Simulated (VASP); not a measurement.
Wanted: the native input for a VASP 6.6.1 run.

* Task: single point
* Functional: PBE
* Potentials or basis: VASP PAW PBE potentials, release 64 (Y_sv, Pd, O)
* Cutoff: 600 eV
* k mesh: 3 × 3 × 3
* Occupations: gaussian, width 0.15 eV
* Spin: no spin polarisation
* Dipole correction: no
* Further INCAR settings: ALGO = Normal; EDIFF = 1e-06; NBANDS = 37

The structure of Y2PdO4 lies in POSCAR:

```
Y2PdO4
1.0
    6.5530135835      0.0000000000      0.0000000000
   -3.2765067917      5.6750762346      0.0000000000
    0.0000000000      0.0000000000      3.9021387431
Y Pd O
2 1 4
Direct
    0.3333333333      0.6666666667      0.0000000000
    0.6666666667      0.3333333333      0.0000000000
    0.0000000000      0.0000000000      0.0000000000
    0.6316482340      0.0000000000      0.0000000000
    0.0000000000      0.6316482340      0.0000000000
    0.3683517660      0.3683517660      0.0000000000
    0.0000000000      0.0000000000      0.5000000000
```

The cell was generated, and may not be a known phase.

One way to write it, as run:

INCAR

```
  ALGO = Normal
  EDIFF = 1E-6
  ENCUT = 600
  GGA = PE
  GGA_COMPAT = F
  ISIF = 2
  ISMEAR = 0
  LASPH = T
  LCHARG = T
  LELF = T
  LREAL = F
  LVHAR = T
  LWAVE = F
  NBANDS = 37
  NELM = 120
  PREC = Accurate
  SIGMA = 0.15
```

KPOINTS

```
k-points
0
Gamma
  3 3 3
```

Potentials or basis: VASP PAW PBE potentials, release 64 (Y_sv, Pd, O).

Run with:

```sh
$ cat potpaw_PBE.64/Y_sv/POTCAR potpaw_PBE.64/Pd/POTCAR potpaw_PBE.64/O/POTCAR > POTCAR
$ mpirun -np 1 vasp_std > vasp.out
```

It gave:

| Property | Result |
| --- | --- |
| Pressure | 0.0 GPa |
| Largest force | 0.040 eV/Å |
| Band gap on the k mesh | zero (bands 28 and 29 overlap by 0.94 eV) |

Caveat: the k points lie up to 0.54 Å⁻¹ apart, too coarse for converged energies and pressures of a metal.

It took 80 s on 1 thread of Intel Xeon 8481C, with other jobs on the host, peak memory 0.31 GiB.
